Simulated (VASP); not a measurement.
Write the native input for VASP 6.6.1 that does the following.

* Task: single point
* Functional: PBE
* Potentials or basis: VASP PAW PBE potentials, release 64 (Ag, Os)
* Cutoff: 600 eV
* k mesh: 4 × 4 × 2
* Occupations: gaussian, width 0.2 eV
* Spin: no spin polarisation
* Dipole correction: no
* Further INCAR settings: ALGO = Normal; EDIFF = 1e-06; NBANDS = 51

The structure of Ag3Os lies in POSCAR:

```
Ag3Os
1.0
    4.5189999009      0.0000000000      0.0000000000
   -2.2594999504      3.9135687138      0.0000000000
    0.0000000000      0.0000000000      8.2134789393
Ag Os
6 2
Direct
    0.3333333333      0.6666666667      0.5862689854
    0.6666666667      0.3333333333      0.0862689854
    0.6666666667      0.3333333333      0.4137310146
    0.3333333333      0.6666666667      0.9137310146
    0.3333333333      0.6666666667      0.2500000000
    0.6666666667      0.3333333333      0.7500000000
    0.0000000000      0.0000000000      0.0000000000
    0.0000000000      0.0000000000      0.5000000000
```

The cell was generated, and may not be a known phase.

The input as run:

INCAR

```
ALGO     = Normal         # electronic algorithm
EDIFF    = 1E-6           # SCF threshold, eV
ENCUT    = 600            # plane-wave cutoff, eV
GGA      = PE             # functional
GGA_COMPAT= F            
ISIF     = 2              # what is computed and relaxed
ISMEAR   = 0              # smearing method
LASPH    = T              # aspherical terms in the spheres
LCHARG   = F              # write CHGCAR
LREAL    = F              # projectors in reciprocal space
LWAVE    = F              # write WAVECAR
NBANDS   = 51             # bands
NELM     = 120            # most SCF steps
PREC     = Accurate       # precision mode
SIGMA    = 0.2            # smearing width, eV
```

KPOINTS

```
k-points
0
Gamma
  4 4 2
```

Potentials or basis: VASP PAW PBE potentials, release 64 (Ag, Os).

Launch:

```sh
$ cat potpaw_PBE.64/Ag/POTCAR potpaw_PBE.64/Os/POTCAR > POTCAR
$ mpirun -np 1 vasp_std > vasp.out
```

It gave:

```
Pressure               : -0.1 GPa
Largest force          : 0.004 eV/Å
Band gap on the k mesh : zero (bands 41 and 42 overlap by 0.26 eV)
```

Caveat: the k points lie up to 0.40 Å⁻¹ apart; spin-orbit coupling is left out, which moves the levels of the heavy elements.

It took 68 s on 1 thread of Intel Xeon 8481C, on a shared host, peak memory 0.31 GiB.
